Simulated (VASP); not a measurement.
Wanted: the native input for a VASP 6.6.1 run.

- Task: single point
- Functional: LDA
- Potentials or basis: VASP PAW LDA potentials, release 64 (C)
- Cutoff: 520 eV
- k mesh: 21 × 21 × 1
- Occupations: gaussian, width 0.1 eV
- Spin: no spin polarisation
- Dipole correction: yes
- Further INCAR settings: ALGO = Normal; EDIFF = 1e-06; NBANDS = 11; NELMDL = -8

The structure of C lies in POSCAR:

```
C
1.0
    2.6400000000      0.0000000000      0.0000000000
   -1.3200000000      2.2863070660      0.0000000000
    0.0000000000      0.0000000000     28.0000000000
C
2
Direct
    0.3333333333      0.6666666667      0.5076607143
    0.6666666667      0.3333333333      0.4923392857
```

The input as run:

INCAR

```
SYSTEM = C
PREC = Accurate
ENCUT = 520
EDIFF = 1E-6
ISMEAR = 0
SIGMA = 0.1
LREAL = .FALSE.
LASPH = .TRUE.
NELM = 120
ALGO = Normal
ISIF = 2
LWAVE = .FALSE.
LCHARG = .FALSE.
LDIPOL = .TRUE.
IDIPOL = 3
DIPOL = 0.5 0.5 0.500
NBANDS = 11
GGA_COMPAT = .FALSE.
NELMDL = -8
```

KPOINTS

```
regular mesh
0
G
  21 21 1
  0 0 0
```

Potentials or basis: VASP PAW LDA potentials, release 64 (C).

Launch:

```console
$ cat potpaw_LDA.64/C/POTCAR > POTCAR
$ mpirun -np 1 vasp_std > vasp.out
```

It gave:

The largest force is 7.012 eV/Å and the band gap on the k mesh is zero (filled and empty bands touch).

It took 110 s on 1 thread of Intel Xeon 8481C, with other jobs on the host, peak memory 0.25 GiB.
